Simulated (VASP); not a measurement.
## TlHgBr3: single point with LDA

Crystal: TlHgBr3.

```xyz
5
Lattice="5.3547 0.0000 0.0000 0.0000 5.3547 0.0000 0.0000 0.0000 5.3547" Properties=species:S:1:pos:R:3 pbc="T T T"
Tl    0.0000    0.0000    0.0000
Hg    2.6774    2.6774    2.6774
Br    2.6774    2.6774    0.0000
Br    2.6774    0.0000    2.6774
Br    0.0000    2.6774    2.6774
```

| Property | Result |
| --- | --- |
| Program | VASP 6.6.1 |
| Task | single point |
| Functional | LDA |
| Potentials or basis | VASP PAW LDA potentials, release 64 (Tl_d, Hg, Br) |
| Cutoff | 500 eV |
| k mesh | 4 × 4 × 4 |
| Occupations | gaussian, width 0.05 eV |
| Spin | no spin polarisation |

* Pressure: 0.6 GPa
* Band gap on the k mesh: zero (bands 23 and 24 overlap by 1.62 eV)

Levels at points of the mesh, in eV from the Fermi level:
| k point | band 20 | band 21 | band 22 | band 23 | band 24 | band 25 | band 26 | band 27 |
| --- | --- | --- | --- | --- | --- | --- | --- | --- |
| (0.00, 0.00, 0.00) | -1.88 | -1.78 | -1.78 | -1.78 | -1.66 | 4.32 | 4.32 | 4.32 |
| (0.50, 0.00, 0.00) | -2.06 | -1.80 | -1.73 | -1.73 | 1.96 | 2.55 | 3.57 | 3.57 |
| (0.50, 0.50, 0.00) | -1.91 | -1.91 | -1.09 | -0.05 | 2.79 | 3.32 | 3.32 | 4.07 |
| (0.50, 0.50, 0.50) | -1.09 | -1.09 | -0.04 | -0.04 | 4.26 | 4.26 | 4.26 | 4.39 |

It took 64 s on 1 thread of Intel(R) Xeon(R) Processor (Emerald Rapids), on a shared host, peak memory 0.22 GiB.

Caveat: spin-orbit coupling is left out, which moves the levels of the heavy elements.
